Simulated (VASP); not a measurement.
# WC (Imm2) in VASP: notebook, part 2 of 2

VASP 6.6.1.

## 4. Single point, PBEsol

File INCAR:

```
SYSTEM = WC
PREC = Accurate
ENCUT = 520
EDIFF = 1E-7
ISMEAR = 0
SIGMA = 0.15
LREAL = .False.
LASPH = .True.
NELM = 60
ALGO = Normal
ISIF = 2
LWAVE = .False.
LCHARG = .False.
GGA = PS
NBANDS = 16
```

File KPOINTS:

```
Automatic mesh
0
Gamma
  18 18 18
  0 0 0
```

File POSCAR:

```
WC
1.0
    0.0000000000      2.1926840000      2.1926840000
    2.1926840000      0.0000000000      2.1926840000
    2.1926840000      2.1926840000      0.0000000000
W C
1 1
Direct
    0.0806211453      0.0000000000      0.0000000000
    0.5000000000      0.5000000000      0.5000000000
```

Potentials or basis: VASP PAW PBE potentials, release 64 (W_sv, C).

On the command line:

```console
cat potpaw_PBE.64/W_sv/POTCAR potpaw_PBE.64/C/POTCAR > POTCAR
mpirun -np 1 vasp_std > vasp.out
```

OUTCAR:

```text
SYSTEM = WC
   PREC = Accurate
   ENCUT = 520
   EDIFF = 1E-7
   ISMEAR = 0
   LREAL = .False.
   LASPH = .True.
   NELM = 60
   ISIF = 2
   GGA = PS

 ion  position               nearest neighbor table
   1  0.081  0.000  0.000-   2 2.02   2 2.02   2 2.21   2 2.21   2 2.38   2 2.38
   2  0.500  0.500  0.500-   1 2.02   1 2.02   1 2.21   1 2.21   1 2.38   1 2.38

  LATTYP: Found a face centered cubic cell.
 ALAT       =     4.3853680000

  Lattice vectors:

 A1 = (   0.0000000000,   2.1926840000,   2.1926840000)
 A2 = (   2.1926840000,   0.0000000000,   2.1926840000)
 A3 = (   2.1926840000,   2.1926840000,   0.0000000000)

Analysis of symmetry for initial positions (statically):
=====================================================================
 Subroutine PRICEL returns:
 Original cell was already a primitive cell.

 Routine SETGRP: Setting up the symmetry group for a
 face centered cubic supercell.

 Subroutine GETGRP returns: Found  4 space group operations
 (whereof  4 operations were pure point group operations)
 out of a pool of 48 trial point group operations.

The static configuration has the point symmetry C_2v.

Analysis of symmetry for dynamics (positions and initial velocities):
=====================================================================
 Subroutine PRICEL returns:
 Original cell was already a primitive cell.

 Routine SETGRP: Setting up the symmetry group for a
 face centered cubic supercell.

 Subroutine GETGRP returns: Found  4 space group operations
 (whereof  4 operations were pure point group operations)
 out of a pool of 48 trial point group operations.

The dynamic configuration has the point symmetry C_2v.

 Subroutine INISYM returns: Found  4 space group operations
 (whereof  4 operations are pure point group operations),
 and found     1 'primitive' translations

----------------------------------------------------------------------------------------

                                     Primitive cell

  volume of cell :      21.0842

  direct lattice vectors                    reciprocal lattice vectors
     0.000000000  2.192684000  2.192684000    -0.228031034  0.228031034  0.228031034
     2.192684000  0.000000000  2.192684000     0.228031034 -0.228031034  0.228031034
     2.192684000  2.192684000  0.000000000     0.228031034  0.228031034 -0.228031034

  length of vectors
     3.100923451  3.100923451  3.100923451     0.394961337  0.394961337  0.394961337

  position of ions in fractional coordinates (direct lattice)
     0.080621145  0.000000000  0.000000000
     0.500000000  0.500000000  0.500000000

  ion indices of the primitive-cell ions
   primitive index   ion index
                 1           1
                 2           2

----------------------------------------------------------------------------------------

 KPOINTS: Automatic mesh

Automatic generation of k-mesh.
 Grid dimensions read from file:
 generate k-points for:   18   18   18

 Generating k-lattice:

  Cartesian coordinates                     Fractional coordinates (reciprocal lattice)
    -0.012668391  0.012668391  0.012668391     0.055555556  0.000000000  0.000000000
     0.012668391 -0.012668391  0.012668391     0.000000000  0.055555556  0.000000000
     0.012668391  0.012668391 -0.012668391     0.000000000  0.000000000  0.055555556

  Length of vectors
     0.021942296  0.021942296  0.021942296

  Shift w.r.t. Gamma in fractional coordinates (k-lattice)
     0.000000000  0.000000000  0.000000000

 Subroutine IBZKPT returns following result:
 ===========================================

 Found    865 irreducible k-points:

 Following reciprocal coordinates:
            Coordinates               Weight
  0.000000  0.000000  0.000000      1.000000
  0.055556  0.000000  0.000000      4.000000
  0.000000  0.055556  0.000000      4.000000
  0.111111  0.000000  0.000000      4.000000
  0.000000  0.111111  0.000000      4.000000
  0.166667  0.000000  0.000000      4.000000
[... 16 lines left out ...]
  0.000000  0.111111  0.055556      4.000000
[... 27 lines left out ...]
   ISYM   =      2    0-nonsym 1-usesym 2-fastsym
   POTIM  = 0.5000    time-step for ionic-motion
   TEBEG  =    0.0;   TEEND  =   0.0 temperature during run
   PSTRESS=    0.0 pullay stress
   NELECT =      18.0000    total number of electrons
   NUPDOWN=      -1.0000    fix difference up-down
   EMIN   =  10.00;   EMAX   =-10.00  energy-range for DOS
   EFERMI =   0.00;   METHOD = LEGACY
   ISMEAR =     0;   SIGMA  =   0.15  broadening in eV -4-tet -1-fermi 0-gaus
   EFERMI_NEDOS =   21; number of points for ismear=-14 and -15
   IALGO  =     38    algorithm
   IMIX   =      4    mixing-type and parameters
     AMIX     =   0.40;   BMIX     =  1.00
     AMIX_MAG =   1.60;   BMIX_MAG =  1.00
  volume/ion in A,a.u.               =      10.54        71.14
  Fermi-wavevector in a.u.,A,eV,Ry     =   1.553029  2.934800 32.815887  2.411900
  Thomas-Fermi vector in A             =   2.657319
   LORBIT       =      0    0 simple, 1 ext, 2 COOP (PROOUT), +10 PAW based schemes
   GGA     = PS    functional components
   LHFCALC =     F    Hartree Fock is set to
   AEXX    =    0.0000 exact exchange contribution
   IVDW    =     0    specifies the selected vdW correction
   LEPSILON=     F    determine dielectric tensor
   LRPA    =     F    only Hartree local field effects (RPA)
 non-spin polarized calculation
 Gauss-broadening in eV      SIGMA  =   0.15
  energy-cutoff  :      520.00
  volume of cell :       21.08
 maximum number of plane-waves:       588
   NGX = 11   NGY = 11   NGZ = 11

 number of electron      18.0000002 magnetization

 Free energy of the ion-electron system (eV)
  ---------------------------------------------------
  ext. energy  EPLUGINS =         0.00000000
  ---------------------------------------------------
  free energy    TOTEN  =       -22.75943135 eV

  energy without entropy =      -22.74865103  energy(sigma->0) =      -22.75404119

 E-fermi :  12.1120     XC(G=0): -13.8144

 val. band max:       12.1103997014   @ k =   0.4444   0.2222  -0.2778
 cond. band min:      12.1129107007   @ k =   0.0556   0.5000   0.1111
 fundamental gap:      0.0025109994
 Fermi energy:        12.1120416542

 k-point     1 :       0.0000    0.0000    0.0000
  band No.  band energies     occupation
      1     -63.0463      2.00000
      2     -27.0866      2.00000
      3     -27.0844      2.00000
      4     -27.0473      2.00000
      5      -3.5071      2.00000
      6       8.3104      2.00000
[... 8 lines left out ...]
     15      21.6868      0.00000
     16      34.8416      0.00000
[... 419 lines left out ...]
 k-point    24 :       0.0556    0.0000    0.1111
  band No.  band energies     occupation
      1     -63.0422      2.00000
      2     -27.1427      2.00000
      3     -27.0959      2.00000
      4     -27.0633      2.00000
      5      -3.1892      2.00000
      6       7.5349      2.00000
[... 8 lines left out ...]
     15      22.4253      0.00000
     16      32.4190      0.00000

 [... further k-points ...]

------------------------ aborting loop because EDIFF is reached ----------------------------------------

  FORCE on cell =-STRESS in cart. coord.  units (eV):
  Direction    XX          YY          ZZ          XY          YZ          ZX
  --------------------------------------------------------------------------------------
  -------------------------------------------------------------------------------------
  Total       -1.2562437      0.7919326      0.7919326      0.0000000     -0.4408579      0.0000000
  in kB      -95.4610807     60.1784034     60.1784034      0.0000000    -33.5004837      0.0000000
  external PRESSURE =       8.2985753 kB  Pullay stress =       0.0000000 kB

 VOLUME and BASIS-vectors are now :
 -----------------------------------------------------------------------------
  energy-cutoff  :      520.00
  volume of cell :       21.08
      direct lattice vectors                 reciprocal lattice vectors
     0.000000000  2.192684000  2.192684000    -0.228031034  0.228031034  0.228031034
     2.192684000  0.000000000  2.192684000     0.228031034 -0.228031034  0.228031034
     2.192684000  2.192684000  0.000000000     0.228031034  0.228031034 -0.228031034

 POSITION                                       TOTAL-FORCE (eV/Angst)
 -----------------------------------------------------------------------------------
      0.00000      0.17678      0.17678        -0.000000     -1.404471     -1.404471
      2.19268      2.19268      2.19268         0.000000      1.404471      1.404471
 -----------------------------------------------------------------------------------
    total drift:                               -0.000000      0.000331      0.000331

  FREE ENERGIE OF THE ION-ELECTRON SYSTEM (eV)
  ---------------------------------------------------
  free  energy   TOTEN  =       -22.7594313519 eV

  energy  without entropy=      -22.7486510271  energy(sigma->0) =      -22.75404119
```

OSZICAR:

```text
N       E                     dE             d eps       ncg     rms          rms(c)
DAV:   1     0.110500858265E+03    0.11050E+03   -0.94692E+03 27696   0.124E+03
DAV:   2    -0.227746911373E+02   -0.13328E+03   -0.12862E+03 33400   0.343E+02
DAV:   3    -0.260586060669E+02   -0.32839E+01   -0.32696E+01 30024   0.511E+01
DAV:   4    -0.260756726619E+02   -0.17067E-01   -0.17066E-01 35800   0.416E+00
DAV:   5    -0.260758079115E+02   -0.13525E-03   -0.13525E-03 30232   0.343E-01    0.327E+01
DAV:   6    -0.228728257050E+02    0.32030E+01   -0.79476E+00 33608   0.269E+01    0.881E+00
DAV:   7    -0.227924605477E+02    0.80365E-01   -0.45202E-01 28216   0.542E+00    0.660E+00
DAV:   8    -0.227608150587E+02    0.31645E-01   -0.72505E-02 32960   0.216E+00    0.926E-01
DAV:   9    -0.227595368362E+02    0.12782E-02   -0.31168E-03 29672   0.448E-01    0.128E-01
DAV:  10    -0.227594301414E+02    0.10669E-03   -0.33026E-04 33192   0.212E-01    0.327E-02
DAV:  11    -0.227594313779E+02   -0.12365E-05   -0.13023E-05 30680   0.341E-02    0.104E-02
DAV:  12    -0.227594313519E+02    0.25922E-07   -0.88757E-07 32912   0.100E-02
   1 F= -.22759431E+02 E0= -.22754041E+02  d E =-.107803E-01
```

stdout:

```text
POSCAR found type information on POSCAR W C
 POSCAR found :  2 types and       2 ions
 scaLAPACK will be used
 -----------------------------------------------------------------------------
|                                                                             |
|                                                                             |
|     You enforced a specific xc type in the INCAR file but a different       |
|     I HOPE YOU KNOW WHAT YOU ARE DOING!                                     |
|                                                                             |
 -----------------------------------------------------------------------------

 LDA part: xc-table for (Slater+PW92), standard interpolation
 POSCAR, INCAR and KPOINTS ok, starting setup
 FFT: planning ... GRIDC
 FFT: planning ... GRID_SOFT
 FFT: planning ... GRID
 WAVECAR not read
 entering main loop
```

Run time: 75 s. Hardware: 1 thread of Intel Xeon 6975P-C (Granite Rapids), shared host; peak memory 0.38 GiB.

Results:

```yaml
Free_energy: -22.7594 eV
Pressure: 0.8 GPa
Largest_force: 1.986 eV/Å
Band_gap_on_the_k_mesh: zero (bands 9 and 10 overlap by 3.02 eV)
```

Forces on the atoms (eV/Å):
```
W    0.000 -1.404 -1.404
C    0.000  1.404  1.404
```

Stress tensor (GPa, compression positive):
```
-9.55  0.00  0.00
 0.00  6.02 -3.35
 0.00 -3.35  6.02
```

Levels at points of the mesh, in eV from the Fermi level:
```
           k point  band 6  band 7  band 8  band 9  band 10  band 11  band 12  band 13
(0.00, 0.00, 0.00)   -3.80   -3.58   -2.93   -2.64    -1.26     0.35     1.20     1.55
(0.50, 0.00, 0.00)   -9.33   -6.56   -6.39    1.09     1.26     2.53     4.75     8.80
(0.00, 0.50, 0.00)   -9.64   -6.32   -6.03    1.03     1.06     2.40     3.99     7.81
(0.50, 0.50, 0.00)   -6.08   -5.39   -2.61   -1.79     1.40     2.37     2.42     4.89
(0.00, 0.50, 0.50)   -6.42   -5.48   -2.94   -1.23     1.71     2.42     2.42     5.72
```

Caveat: the cell differs from its parent crystal (all W atoms moved -0.250 Å, as atom 1 towards its neighbour atom 1 (W) at 3.101 Å); the stress differs along the axes, from -10 to 6 GPa; the PAW data sets were made with another functional, which shifts forces and pressure a little; spin-orbit coupling is left out, which moves the levels of the heavy elements.

## 5. Single point, PBEsol

File INCAR:

```
ALGO     = Normal         # electronic algorithm
EDIFF    = 1E-6           # SCF threshold, eV
ENCUT    = 520            # plane-wave cutoff, eV
GGA      = PS             # functional
ISIF     = 2              # what is computed and relaxed
ISMEAR   = 0              # smearing method
LASPH    = True           # aspherical terms in the spheres
LCHARG   = False          # write CHGCAR
LREAL    = False          # projectors in reciprocal space
LWAVE    = False          # write WAVECAR
NBANDS   = 16             # bands
NELM     = 100            # most SCF steps
PREC     = Accurate       # precision mode
SIGMA    = 0.15           # smearing width, eV
```

File KPOINTS:

```
k-points
0
Gamma
  18 18 18
```

POSCAR: that of step 4 with these lines changed.

```diff
@@ -8,3 +8,3 @@
 Direct
-    0.0806211453      0.0000000000      0.0000000000
+   -0.1410870042      0.0000000000      0.0000000000
     0.5000000000      0.5000000000      0.5000000000
```

On the command line:

```console
cat potpaw_PBE.64/W_sv/POTCAR potpaw_PBE.64/C/POTCAR > POTCAR
mpirun -np 1 vasp_std > vasp.out
```

Run time: 73 s. Hardware: 1 thread of Intel Xeon 6975P-C (Granite Rapids), shared host; peak memory 0.39 GiB.

It converged, with:

```yaml
Free_energy: -22.1755 eV
Pressure: 20.5 GPa
Largest_force: 4.249 eV/Å
Band_gap_on_the_k_mesh: zero (bands 9 and 10 overlap by 3.05 eV)
```

Forces in eV/Å, atoms in the order of the input:
```
W    0.000  3.004  3.004
C    0.000 -3.004 -3.004
```

Stress tensor (GPa, compression positive):
```
 -8.32   0.00   0.00
  0.00  34.89 -15.51
  0.00 -15.51  34.89
```

Levels at points of the mesh, in eV from the Fermi level:
```
           k point  band 7  band 8  band 9  band 10  band 11  band 12
(0.00, 0.00, 0.00)   -4.25   -4.02   -2.50    -0.95     1.80     3.40
(0.50, 0.00, 0.00)   -6.59   -6.16    1.08     1.47     2.57     4.69
(0.00, 0.50, 0.00)   -5.93   -5.10    0.55     0.89     2.71     2.84
(0.50, 0.50, 0.00)   -5.15   -2.83   -0.78     2.11     2.36     2.60
(0.00, 0.50, 0.50)   -5.37   -3.54    0.58     2.58     2.60     2.87
```

Caveat: the cell differs from its parent crystal (all W atoms moved +0.438 Å, as atom 1 towards its neighbour atom 1 (W) at 3.101 Å); the stress differs along the axes, from -8 to 35 GPa; the PAW data sets were made with another functional, which shifts forces and pressure a little; spin-orbit coupling is left out, which moves the levels of the heavy elements.

## 6. Single point, PBEsol

File INCAR:

```
  PREC = Accurate
  ENCUT = 520
  EDIFF = 1E-6
  ISMEAR = 0
  SIGMA = 0.15
  LREAL = False
  LASPH = True
  NELM = 80
  ALGO = Normal
  ISIF = 2
  LWAVE = False
  LCHARG = False
  GGA = PS
  NBANDS = 16
```

File KPOINTS:

```
Automatic mesh
0
Gamma
  18 18 18
```

POSCAR: that of step 5 with these lines changed.

```diff
@@ -8,3 +8,3 @@
 Direct
-   -0.1410870042      0.0000000000      0.0000000000
+   -0.1007764316      0.0000000000      0.0000000000
     0.5000000000      0.5000000000      0.5000000000
```

Potentials or basis: VASP PAW PBE potentials, release 64 (W_sv, C).

On the command line:

```console
cat potpaw_PBE.64/W_sv/POTCAR potpaw_PBE.64/C/POTCAR > POTCAR
mpirun -np 1 vasp_std > vasp.out
```

Wall time 78 s (1 thread of Intel Xeon 6975P-C (Granite Rapids), shared host); peak memory 0.38 GiB.

It converged, with:

| Quantity | Value |
| --- | --- |
| Free energy | -22.6147 eV |
| Pressure | 6.3 GPa |
| Largest force | 2.680 eV/Å |
| Band gap on the k mesh | zero (bands 9 and 10 overlap by 3.07 eV) |

Forces on the atoms (eV/Å):
```
W    0.000  1.895  1.895
C    0.000 -1.895 -1.895
```

Stress tensor (GPa, compression positive):
```
-9.57  0.00  0.00
 0.00 14.21 -5.53
 0.00 -5.53 14.21
```

Levels at points of the mesh, in eV from the Fermi level:
```csv
k point,band 6,band 7,band 8,band 9,band 10,band 11,band 12,band 13
"(0.00, 0.00, 0.00)",-4.17,-3.82,-3.33,-2.59,-1.17,0.85,1.92,2.25
"(0.50, 0.00, 0.00)",-9.13,-6.56,-6.31,1.10,1.33,2.59,4.69,8.88
"(0.00, 0.50, 0.00)",-9.57,-6.20,-5.75,0.94,1.04,2.47,3.61,7.48
"(0.50, 0.50, 0.00)",-6.22,-5.31,-2.68,-1.48,1.64,2.39,2.48,4.67
"(0.00, 0.50, 0.50)",-6.67,-5.44,-3.14,-0.67,2.08,2.48,2.48,5.88
```

Caveat: the cell differs from its parent crystal (all W atoms moved +0.312 Å, as atom 1 towards its neighbour atom 1 (W) at 3.101 Å); the stress differs along the axes, from -10 to 14 GPa; the PAW data sets were made with another functional, which shifts forces and pressure a little; spin-orbit coupling is left out, which moves the levels of the heavy elements.

## 7. Single point, PBEsol

File INCAR:

```
ALGO = Normal
EDIFF = 1E-6
ENCUT = 520
GGA = PS
ISIF = 2
ISMEAR = 0
LASPH = T
LCHARG = T
LELF = T
LREAL = F
LVHAR = T
LWAVE = F
NBANDS = 16
NELM = 100
PREC = Accurate
SIGMA = 0.15
```

File KPOINTS:

```
k-points
0
Gamma
  18 18 18
```

POSCAR: that of step 6 with these lines changed.

```diff
@@ -8,3 +8,3 @@
 Direct
-   -0.1007764316      0.0000000000      0.0000000000
+   -0.0604658590      0.0000000000      0.0000000000
     0.5000000000      0.5000000000      0.5000000000
```

On the command line:

```console
cat potpaw_PBE.64/W_sv/POTCAR potpaw_PBE.64/C/POTCAR > POTCAR
mpirun -np 1 vasp_std > vasp.out
```

Wall time 85 s (1 thread of Intel Xeon 6975P-C (Granite Rapids), shared host); peak memory 0.38 GiB.

Results (log left out):

```
Free energy            : -22.8661 eV
Pressure               : -3.5 GPa
Largest force          : 1.434 eV/Å
Band gap on the k mesh : zero (bands 9 and 10 overlap by 3.12 eV)
```

Forces in eV/Å, atoms in the order of the input:
```
W    0.000  1.014  1.014
C    0.000 -1.014 -1.014
```

Stress tensor (GPa, compression positive):
```
-9.52  0.00  0.00
 0.00 -0.52 -1.29
 0.00 -1.29 -0.52
```

Levels at points of the mesh, in eV from the Fermi level:
| k point | band 6 | band 7 | band 8 | band 9 | band 10 | band 11 | band 12 | band 13 |
| --- | --- | --- | --- | --- | --- | --- | --- | --- |
| (0.00, 0.00, 0.00) | -3.44 | -3.32 | -2.68 | -2.50 | -1.31 | -0.13 | 0.54 | 0.88 |
| (0.50, 0.00, 0.00) | -9.50 | -6.55 | -6.45 | 1.08 | 1.18 | 2.46 | 4.82 | 8.78 |
| (0.00, 0.50, 0.00) | -9.70 | -6.41 | -6.25 | 1.07 | 1.07 | 2.37 | 4.35 | 8.16 |
| (0.50, 0.50, 0.00) | -5.96 | -5.46 | -2.55 | -2.06 | 1.19 | 2.34 | 2.37 | 5.11 |
| (0.00, 0.50, 0.50) | -6.18 | -5.51 | -2.75 | -1.71 | 1.38 | 2.37 | 2.37 | 5.60 |

Caveat: the cell differs from its parent crystal (all W atoms moved +0.188 Å, as atom 1 towards its neighbour atom 1 (W) at 3.101 Å); the stress differs along the axes, from -10 to -1 GPa; the PAW data sets were made with another functional, which shifts forces and pressure a little; spin-orbit coupling is left out, which moves the levels of the heavy elements.

## 8. Overview

| cell | gap on the mesh (eV) | pressure (GPa) | largest force (eV/Å) |
| --- | --- | --- | --- |
| as given, atomic positions A | none | 29.1 | 5.16 |
| as given, atomic positions B | none | 12.8 | 3.54 |
| as given, atomic positions C | none | 0.8 | 1.99 |
| as given, atomic positions D | none | 20.5 | 4.25 |
| as given, atomic positions E | none | 6.3 | 2.68 |
| as given, atomic positions F | none | -3.5 | 1.43 |

Alike in all rows: task single point; level PBEsol; potentials or basis VASP PAW PBE potentials, release 64 (W_sv, C); no spin polarisation; k mesh 18 × 18 × 18; cutoff (eV) 520; smearing gaussian 0.15 eV.

Caveats: the PAW data sets were made with another functional, which shifts forces and pressure a little; spin-orbit coupling is left out, which moves the levels of the heavy elements; the stress differs along the axes, from -8 to 47 GPa (at least some runs); the stress differs along the axes, from -9 to 24 GPa (at least some runs); the stress differs along the axes, from -10 to 6 GPa (at least some runs); the stress differs along the axes, from -8 to 35 GPa (at least some runs); the stress differs along the axes, from -10 to 14 GPa (at least some runs).

Absolute energies hang on the potentials; compare differences alone.
